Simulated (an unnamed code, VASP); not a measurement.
**One calculation of AlN, two programs**

Contents of INCAR:

```
PREC     = Accurate       # precision mode
ENCUT    = 520            # plane-wave cutoff, eV
EDIFF    = 1E-6           # SCF threshold, eV
ISMEAR   = 0              # smearing method
SIGMA    = 0.05           # smearing width, eV
LREAL    = False          # projectors in reciprocal space
LASPH    = True           # aspherical terms in the spheres
NELM     = 80             # most SCF steps
ALGO     = Normal         # electronic algorithm
ISIF     = 2              # what is computed and relaxed
LWAVE    = False          # write WAVECAR
LCHARG   = False          # write CHGCAR
GGA      = CA             # functional
NBANDS   = 16             # bands
```

File KPOINTS:

```
regular mesh
0
Gamma
  9 9 6
```

The input POSCAR:

```
AlN
1.0
    3.2211525400      0.0000000000      0.0000000000
   -1.6105762700      2.7895999291      0.0000000000
    0.0000000000      0.0000000000      4.0322059422
Al N
2 2
Direct
    0.3333333333      0.6666666667      0.7554689695
    0.6666666667      0.3333333333      0.2554689695
    0.3333333333      0.6666666667      0.2394651809
    0.6666666667      0.3333333333      0.7394651809
```

Input for the unnamed code:

```yaml
crystal:
  lattice:
    - [3.22115254, 0.0, 0.0]
    - [-1.61057627, 2.7895999291, 0.0]
    - [0.0, 0.0, 4.0322059422]
  atoms:
    - { symbol: Al, position: [0.3333333333, 0.6666666667, 0.7554689695] }
    - { symbol: Al, position: [0.6666666667, 0.3333333333, 0.2554689695] }
    - { symbol: "N", position: [0.3333333333, 0.6666666667, 0.2394651809] }
    - { symbol: "N", position: [0.6666666667, 0.3333333333, 0.7394651809] }
basis:
  ecutwfc: 520.0
kpoints:
  mp_grid: { grid: [9, 9, 6] }
hamiltonian:
  xc: lda
  pseudopotentials: { kind: paw, paw: { folder: soft_1 } }
scf:
  occupations: { method: gaussian, width: 0.05 }
output:
  forces: true
  stress: true
  eigenvalues: true
```

Change from the starting cell: mode 4 frozen in at -0.043 Å, equal normal strain along x, y and z -0.0167.

Alike in both runs: task single point; functional LDA; k mesh 9 × 9 × 6; occupations gaussian, width 0.05 eV; no spin polarisation.

|  | VASP | unnamed code |
| --- | --- | --- |
| version | VASP 6.6.1 | unnamed code |
| potentials or method | VASP PAW LDA potentials, release 64 (Al, N), cutoff 520 eV | scalar-relativistic, plane waves, PAW |
| valence electrons in the cell | 16 | 16 |

The unnamed code gave:

| Quantity | Value |
| --- | --- |
| gap on the k mesh at the Fermi level (eV) | 4.01 |
| least direct gap on the mesh (eV) | 4.01 |
| pressure (GPa) | 13.1 |
| traceless stress, the component that is largest in VASP (GPa) | 0.46 |
| rms of the force components (eV/Å) | 0.167 |

Question: Estimate VASP's values.

Answer: gap on the k mesh at the Fermi level (eV): 4.01; least direct gap on the mesh (eV): 4.01; pressure (GPa): 13.9; traceless stress, the component that is largest in VASP (GPa): 0.32; rms of the force components (eV/Å): 0.174.

LDA's correlation is that of Perdew and Zunger in VASP and of Perdew and Wang (1992) in the unnamed code. Atom by atom the forces differ by 0.007 eV/Å (rms over components).

Run times:

- unnamed code: 1.2 s of wall time on 1 thread of an AMD EPYC 9R45 (Zen 5), started by `dft run input.yaml --threads 1 --pin off --max-ram 2048MiB --backend cpu --events-out ev --progress --plain --runs-dir out`.

Each time is that of a single run on a shared host, so it is rough. A run may also have computed things that aren't shown. The unnamed code was a development build. These times show the scale of the cost.
